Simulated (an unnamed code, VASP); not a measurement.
# SiS2 in VASP and in the unnamed code

```
Si S
1.0
    -2.87469    4.91045    2.77435
     2.87469   -4.91045    2.77435
     2.87469    4.91045   -2.77435
Si S
2 4
Direct
  0.75000 0.75000 0.00000
  0.25000 0.25000 0.00000
  0.88475 0.79856 0.68331
  0.11525 0.20144 0.31669
  0.61525 0.29856 0.91382
  0.38475 0.70144 0.08618
```

Alike in both runs: task relaxation of cell and atoms; functional PBE; k mesh 6 × 6 × 6; occupations gaussian, width 0.02 eV; no spin polarisation.

|  | VASP | unnamed code |
| --- | --- | --- |
| version | VASP 6.6.1 | unnamed code |
| potentials or method | VASP PAW PBE potentials, release 64 (Si, S), cutoff 500 eV | scalar-relativistic, plane waves, PAW |
| valence electrons in the cell | 32 | 32 |

|  | VASP | unnamed code | unnamed code less VASP |
| --- | --- | --- | --- |
| gap on the k mesh at the Fermi level, each at its own relaxed structure (eV) | 3.08 | 3.06 | -0.018 |
| relaxed volume (Å³/atom) | 31.39 | 31.36 | -0.025 |
| relaxed cell length with the largest relative difference (Å) | 6.848 | 6.829 | -0.0191 |

Noted on VASP's run: the volume moved by over 15 %.

Time and hardware:

|  | VASP | unnamed code |
| --- | --- | --- |
| wall time | not given | 63 s |
| run on | 1 core | 1 thread |
| processor | Intel Xeon Platinum 8559C (Emerald Rapids) | Arm Neoverse V2 |
| launch command | `mpirun -np 1 vasp_std > vasp.out` | `dft run input.yaml --threads 1 --pin off --max-ram 2560MiB --backend cpu --events-out ev --progress --plain --runs-dir out` |

Each time is that of a single run on a shared host, so it is rough. The unnamed code's time covers its whole relaxation, of 7 steps. The unnamed code was a development build.
